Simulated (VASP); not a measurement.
# HoO (Pm-3m) in VASP: single point with PBE+U

Aim: the single point of HoO with PBE+U.

Program: VASP 6.6.1. These are calculated values, not measurements. Logs are shortened: lines on timing, memory, paths and dates and some standing lists are left out, and cuts for length are marked.

**1. The cell of the first run**

It takes space group Pm-3m (No. 221, cubic). The conventional cell has a = 2.757 Å, b = 2.757 Å, c = 2.757 Å, α = 90.00°, β = 90.00°, γ = 90.00°. Within 3.2 Å of Ho (site symmetry m-3m) lie 8 O at 2.39 Å and 6 Ho at 2.76 Å. Within 3.2 Å of O (site symmetry m-3m) lie 8 Ho at 2.39 Å and 6 O at 2.76 Å.

**2. Single point, PBE+U, collinear spin, ferromagnetic start**

Contents of INCAR:

```
PREC = Accurate
ENCUT = 600
EDIFF = 1E-6
ISMEAR = 0
SIGMA = 0.05
LREAL = False
LASPH = True
NELM = 200
ALGO = Normal
ISIF = 2
LWAVE = False
LCHARG = False
ISPIN = 2
MAGMOM = 3.56 0
LORBIT = 11
LMAXMIX = 6
LDAU = True
LDAUTYPE = 2
LDAUL = 3 -1
LDAUU = 2 0
LDAUJ = 0 0
LDAUPRINT = 1
GGA = PE
NBANDS = 24
GGA_COMPAT = False
```

Contents of KPOINTS:

```
regular mesh
0
Gamma
  7 7 7
```

Contents of POSCAR:

```
HoO
1.0
    2.7574736800      0.0000000000      0.0000000000
    0.0000000000      2.7574736800      0.0000000000
    0.0000000000      0.0000000000      2.7574736800
Ho O
1 1
Direct
    0.0000000000      0.0000000000      0.0000000000
    0.5000000000      0.5000000000      0.5000000000
```

Potentials or basis: VASP PAW PBE potentials, release 64 (Ho, O).

Launch:

```
$ cat potpaw_PBE.64/Ho/POTCAR potpaw_PBE.64/O/POTCAR > POTCAR
$ mpirun -np 1 vasp_std > vasp.out
```

OUTCAR:

```text
PREC = Accurate
   ENCUT = 600
   EDIFF = 1E-6
   ISMEAR = 0
   LREAL = False
   LASPH = True
   NELM = 200
   ISIF = 2
   ISPIN = 2
   LORBIT = 11
   GGA = PE

 ion  position               nearest neighbor table
   1  0.000  0.000  0.000-   2 2.39   2 2.39   2 2.39   2 2.39   2 2.39   2 2.39   2 2.39   2 2.39

   2  0.500  0.500  0.500-   1 2.39   1 2.39   1 2.39   1 2.39   1 2.39   1 2.39   1 2.39   1 2.39

  LATTYP: Found a simple cubic cell.
 ALAT       =     2.7574736800

  Lattice vectors:

 A1 = (   2.7574736800,   0.0000000000,   0.0000000000)
 A2 = (   0.0000000000,   2.7574736800,   0.0000000000)
 A3 = (   0.0000000000,   0.0000000000,   2.7574736800)

Analysis of symmetry for initial positions (statically):
=====================================================================
 Subroutine PRICEL returns:
 Original cell was already a primitive cell.

 Routine SETGRP: Setting up the symmetry group for a
 simple cubic supercell.

 Subroutine GETGRP returns: Found 48 space group operations
 (whereof 48 operations were pure point group operations)
 out of a pool of 48 trial point group operations.

The static configuration has the point symmetry O_h .

Analysis of symmetry for dynamics (positions and initial velocities):
=====================================================================
 Subroutine PRICEL returns:
 Original cell was already a primitive cell.

 Routine SETGRP: Setting up the symmetry group for a
 simple cubic supercell.

 Subroutine GETGRP returns: Found 48 space group operations
 (whereof 48 operations were pure point group operations)
 out of a pool of 48 trial point group operations.

The dynamic configuration has the point symmetry O_h .

Analysis of structural, dynamic, and magnetic symmetry:
=====================================================================
 Subroutine PRICEL returns:
 Original cell was already a primitive cell.

 Routine SETGRP: Setting up the symmetry group for a
 simple cubic supercell.

 Subroutine GETGRP returns: Found 48 space group operations
 (whereof 48 operations were pure point group operations)
 out of a pool of 48 trial point group operations.

The overall configuration has the point symmetry O_h .

 Subroutine INISYM returns: Found 48 space group operations
 (whereof 48 operations are pure point group operations),
 and found     1 'primitive' translations

----------------------------------------------------------------------------------------

                                     Primitive cell

  volume of cell :      20.9669

  direct lattice vectors                    reciprocal lattice vectors
     2.757473680  0.000000000  0.000000000     0.362650787  0.000000000  0.000000000
     0.000000000  2.757473680  0.000000000     0.000000000  0.362650787  0.000000000
     0.000000000  0.000000000  2.757473680     0.000000000  0.000000000  0.362650787

  length of vectors
     2.757473680  2.757473680  2.757473680     0.362650787  0.362650787  0.362650787

  position of ions in fractional coordinates (direct lattice)
     0.000000000  0.000000000  0.000000000
     0.500000000  0.500000000  0.500000000

  ion indices of the primitive-cell ions
   primitive index   ion index
                 1           1
                 2           2

----------------------------------------------------------------------------------------

 KPOINTS: regular mesh

Automatic generation of k-mesh.
 Grid dimensions read from file:
 generate k-points for:    7    7    7

 Generating k-lattice:

[... 64 lines left out ...]
   POTIM  = 0.5000    time-step for ionic-motion
   TEBEG  =    0.0;   TEEND  =   0.0 temperature during run
   PSTRESS=    0.0 pullay stress
   NELECT =      27.0000    total number of electrons
   NUPDOWN=      -1.0000    fix difference up-down
   EMIN   =  10.00;   EMAX   =-10.00  energy-range for DOS
   EFERMI =   0.00;   METHOD = LEGACY
   ISMEAR =     0;   SIGMA  =   0.05  broadening in eV -4-tet -1-fermi 0-gaus
   EFERMI_NEDOS =   21; number of points for ismear=-14 and -15
   IALGO  =     38    algorithm
   IMIX   =      4    mixing-type and parameters
     AMIX     =   0.40;   BMIX     =  1.00
     AMIX_MAG =   1.60;   BMIX_MAG =  1.00
  volume/ion in A,a.u.               =      10.48        70.75
  Fermi-wavevector in a.u.,A,eV,Ry     =   1.781085  3.365763 43.161282  3.172265
  Thomas-Fermi vector in A             =   2.845747
   LORBIT       =     11    0 simple, 1 ext, 2 COOP (PROOUT), +10 PAW based schemes
 LDA+U is selected, type is set to LDAUTYPE =  2
   angular momentum for each species LDAUL =     3   -1
   U (eV)           for each species LDAUU =   2.0  0.0
   J (eV)           for each species LDAUJ =   0.0  0.0
   GGA     = PE    functional components
   LHFCALC =     F    Hartree Fock is set to
   AEXX    =    0.0000 exact exchange contribution
   IVDW    =     0    specifies the selected vdW correction
   LEPSILON=     F    determine dielectric tensor
   LRPA    =     F    only Hartree local field effects (RPA)
 spin polarized calculation
 Gauss-broadening in eV      SIGMA  =   0.05
  energy-cutoff  :      600.00
  volume of cell :       20.97
 maximum number of plane-waves:       739
 NGX is ok and might be reduce to    24

atom =   1  type =  1  l = 3

 onsite density matrix

spin component  1

  0.9830 -0.0000 -0.0054  0.0000 -0.0000  0.0000 -0.0000
 -0.0000  1.0023 -0.0000  0.0000 -0.0000 -0.0000  0.0000
 -0.0054 -0.0000  0.9858 -0.0000  0.0000 -0.0000  0.0000
  0.0000  0.0000 -0.0000  0.9788 -0.0000 -0.0000  0.0000
 -0.0000 -0.0000  0.0000 -0.0000  0.9858 -0.0000  0.0054
  0.0000 -0.0000 -0.0000 -0.0000 -0.0000  0.9899  0.0000
 -0.0000  0.0000  0.0000  0.0000  0.0054  0.0000  0.9830

spin component  2

  0.5433 -0.0000  0.4150 -0.0000  0.0000 -0.0000 -0.0000
 -0.0000  0.9984 -0.0000  0.0000 -0.0000  0.0000  0.0000
  0.4150 -0.0000  0.3291 -0.0000 -0.0000 -0.0000 -0.0000
 -0.0000  0.0000 -0.0000  0.8648 -0.0000  0.0000  0.0000
  0.0000 -0.0000 -0.0000 -0.0000  0.3291 -0.0000 -0.4150
 -0.0000  0.0000 -0.0000  0.0000 -0.0000  0.0076 -0.0000
 -0.0000  0.0000 -0.0000  0.0000 -0.4150 -0.0000  0.5433

 occupancies and eigenvectors

  o =  0.0076  v =  0.0000  0.0000  0.0000  0.0000  0.0000  0.0000  0.0000  0.6124  0.0000 -0.7906  0.0000 -0.0000  0.0000  0.0000      0.0000  0.0000  0.0000  0.0000  0.0000  0.0000  0.0000  0.0000  0.0000  0.0000  0.0000  0.0000  0.0000  0.0000
  o =  0.0076  v =  0.0000  0.0000  0.0000  0.0000  0.0000  0.0000  0.0000  0.0000  0.0000 -0.0000 -0.0000 -0.7904  0.0207 -0.6122      0.0000  0.0000  0.0000  0.0000  0.0000  0.0000  0.0000  0.0000  0.0000  0.0000  0.0000  0.0000  0.0000  0.0000
  o =  0.0076  v =  0.0000  0.0000  0.0000  0.0000  0.0000  0.0000  0.0000  0.0000  0.0000  0.0000 -0.0000  0.0164  0.9998  0.0127      0.0000  0.0000  0.0000  0.0000  0.0000  0.0000  0.0000  0.0000  0.0000  0.0000  0.0000  0.0000  0.0000  0.0000
  o =  0.8648  v =  0.0000  0.0000  0.0000  0.0000  0.0000  0.0000  0.0000  0.0000 -0.0000  0.0000  0.9993 -0.0226  0.0000  0.0292      0.0000  0.0000  0.0000  0.0000  0.0000  0.0000  0.0000  0.0000  0.0000  0.0000  0.0000  0.0000  0.0000  0.0000
  o =  0.8648  v =  0.0000  0.0000  0.0000  0.0000  0.0000  0.0000  0.0000  0.0000 -0.0000 -0.0000  0.0369  0.6120  0.0000 -0.7900      0.0000  0.0000  0.0000  0.0000  0.0000  0.0000  0.0000  0.0000  0.0000  0.0000  0.0000  0.0000  0.0000  0.0000
  o =  0.8648  v =  0.0000  0.0000  0.0000  0.0000  0.0000  0.0000  0.0000 -0.7906  0.0000 -0.6124  0.0000 -0.0000  0.0000  0.0000      0.0000  0.0000  0.0000  0.0000  0.0000  0.0000  0.0000  0.0000  0.0000  0.0000  0.0000  0.0000  0.0000  0.0000
  o =  0.9788  v = -0.7906 -0.0000 -0.6124 -0.0000  0.0003 -0.0000 -0.0004  0.0000  0.0000  0.0000  0.0000  0.0000  0.0000  0.0000      0.0000  0.0000  0.0000  0.0000  0.0000  0.0000  0.0000  0.0000  0.0000  0.0000  0.0000  0.0000  0.0000  0.0000
  o =  0.9788  v =  0.0004  0.0000  0.0003  0.1241  0.6076 -0.0000 -0.7845  0.0000  0.0000  0.0000  0.0000  0.0000  0.0000  0.0000      0.0000  0.0000  0.0000  0.0000  0.0000  0.0000  0.0000  0.0000  0.0000  0.0000  0.0000  0.0000  0.0000  0.0000
  o =  0.9788  v = -0.0001  0.0000 -0.0000  0.9923 -0.0760 -0.0000  0.0981  0.0000  0.0000  0.0000  0.0000  0.0000  0.0000  0.0000      0.0000  0.0000  0.0000  0.0000  0.0000  0.0000  0.0000  0.0000  0.0000  0.0000  0.0000  0.0000  0.0000  0.0000
  o =  0.9899  v =  0.0006 -0.0000 -0.0008 -0.0000 -0.2746 -0.9377 -0.2127  0.0000  0.0000  0.0000  0.0000  0.0000  0.0000  0.0000      0.0000  0.0000  0.0000  0.0000  0.0000  0.0000  0.0000  0.0000  0.0000  0.0000  0.0000  0.0000  0.0000  0.0000
  o =  0.9899  v = -0.0018  0.0000  0.0024  0.0000 -0.7413  0.3474 -0.5742  0.0000  0.0000  0.0000  0.0000  0.0000  0.0000  0.0000      0.0000  0.0000  0.0000  0.0000  0.0000  0.0000  0.0000  0.0000  0.0000  0.0000  0.0000  0.0000  0.0000  0.0000
  o =  0.9899  v =  0.6124 -0.0000 -0.7906  0.0000 -0.0019  0.0019 -0.0015  0.0000  0.0000  0.0000  0.0000  0.0000  0.0000  0.0000      0.0000  0.0000  0.0000  0.0000  0.0000  0.0000  0.0000  0.0000  0.0000  0.0000  0.0000  0.0000  0.0000  0.0000
  o =  0.9984  v =  0.0000  0.0000  0.0000  0.0000  0.0000  0.0000  0.0000  0.0000 -1.0000 -0.0000 -0.0000 -0.0000 -0.0000  0.0000      0.0000  0.0000  0.0000  0.0000  0.0000  0.0000  0.0000  0.0000  0.0000  0.0000  0.0000  0.0000  0.0000  0.0000
  o =  1.0023  v =  0.0000  1.0000 -0.0000 -0.0000 -0.0000 -0.0000  0.0000  0.0000  0.0000  0.0000  0.0000  0.0000  0.0000  0.0000      0.0000  0.0000  0.0000  0.0000  0.0000  0.0000  0.0000  0.0000  0.0000  0.0000  0.0000  0.0000  0.0000  0.0000

 number of electron      26.9999999 magnetization       3.2719456

 Free energy of the ion-electron system (eV)
  ---------------------------------------------------
  ext. energy  EPLUGINS =         0.00000000
  ---------------------------------------------------
  free energy    TOTEN  =       -14.71979157 eV

  energy without entropy =      -14.71553711  energy(sigma->0) =      -14.71766434

 E-fermi :   7.6462     XC(G=0): -13.8281

 val. band max:        7.6437327473   @ k =   0.2857   0.1429   0.0000
 cond. band min:       7.6544576910   @ k =   0.2857   0.1429   0.0000
 fundamental gap:      0.0107249438
 Fermi energy:         7.6462350591

 spin component 1

 k-point     1 :       0.0000    0.0000    0.0000
  band No.  band energies     occupation
      1     -40.6837      1.00000
      2     -14.5668      1.00000
      3     -14.5668      1.00000
      4     -14.5668      1.00000
      5     -13.3545      1.00000
      6       3.1549      1.00000
[... 529 lines left out ...]
     23      24.8858      0.00000
     24      34.0317      0.00000
 Fermi energy:         7.6462350591

 spin component 2

 k-point     1 :       0.0000    0.0000    0.0000
  band No.  band energies     occupation
      1     -39.2859      1.00000
      2     -13.5217      1.00000
      3     -13.5216      1.00000
      4     -13.5216      1.00000
      5     -13.2938      1.00000
      6       3.4049      1.00000
[... 529 lines left out ...]
     23      25.4405      0.00000
     24      34.1496      0.00000

------------------------ aborting loop because EDIFF is reached ----------------------------------------

  FORCE on cell =-STRESS in cart. coord.  units (eV):
  Direction    XX          YY          ZZ          XY          YZ          ZX
  --------------------------------------------------------------------------------------
  -------------------------------------------------------------------------------------
  Total        7.0828282      7.0828282      7.0828282      0.0000000      0.0000000      0.0000000
  in kB      541.2316207    541.2316207    541.2316207      0.0000000      0.0000000      0.0000000
  external PRESSURE =     541.2316207 kB  Pullay stress =       0.0000000 kB

 VOLUME and BASIS-vectors are now :
 -----------------------------------------------------------------------------
  energy-cutoff  :      600.00
  volume of cell :       20.97
      direct lattice vectors                 reciprocal lattice vectors
     2.757473680  0.000000000  0.000000000     0.362650787  0.000000000  0.000000000
     0.000000000  2.757473680  0.000000000     0.000000000  0.362650787  0.000000000
     0.000000000  0.000000000  2.757473680     0.000000000  0.000000000  0.362650787

 POSITION                                       TOTAL-FORCE (eV/Angst)
 -----------------------------------------------------------------------------------
      0.00000      0.00000      0.00000         0.000000      0.000000      0.000000
      1.37874      1.37874      1.37874         0.000000      0.000000      0.000000
 -----------------------------------------------------------------------------------
    total drift:                                0.000000      0.000000     -0.000000

  FREE ENERGIE OF THE ION-ELECTRON SYSTEM (eV)
  ---------------------------------------------------
  free  energy   TOTEN  =       -14.7197915676 eV

  energy  without entropy=      -14.7155371139  energy(sigma->0) =      -14.71766434

 total charge

# of ion       s       p       d       f       tot
--------------------------------------------------
    1        2.062   5.805   0.671  10.511  19.049
    2        1.555   3.538   0.000   0.000   5.094
--------------------------------------------------
tot          3.617   9.343   0.671  10.511  24.143

 magnetization (x)

# of ion       s       p       d       f       tot
--------------------------------------------------
    1       -0.001  -0.031  -0.035   3.291   3.225
    2       -0.002   0.007   0.000   0.000   0.005
--------------------------------------------------
tot         -0.003  -0.024  -0.035   3.291   3.230
```

Wall time 90 s (1 thread of Intel Xeon (Emerald Rapids), shared host); peak memory 0.17 GiB.

Results:

* Free energy: -14.7198 eV
* Pressure: 54.1 GPa
* Net moment: 3.27 μB per cell
* Site moments: Ho +3.23; O +0.01 μB
* Valence electrons inside the program's atomic spheres: Ho 19.05; O 5.09

Eigenvalues of the final occupation matrices:
| site | spin | trace | eigenvalues |
| --- | --- | --- | --- |
| site 1 f | 1 | 6.91 | 0.98 0.98 0.98 0.99 0.99 0.99 1.00 |
| site 1 f | 2 | 3.62 | 0.01 0.01 0.01 0.86 0.86 0.86 1.00 |

Caveat: the magnetic or orbital state may not be the lowest; the cell stands under pressure; spin-orbit coupling is left out, which moves the levels of the heavy elements.
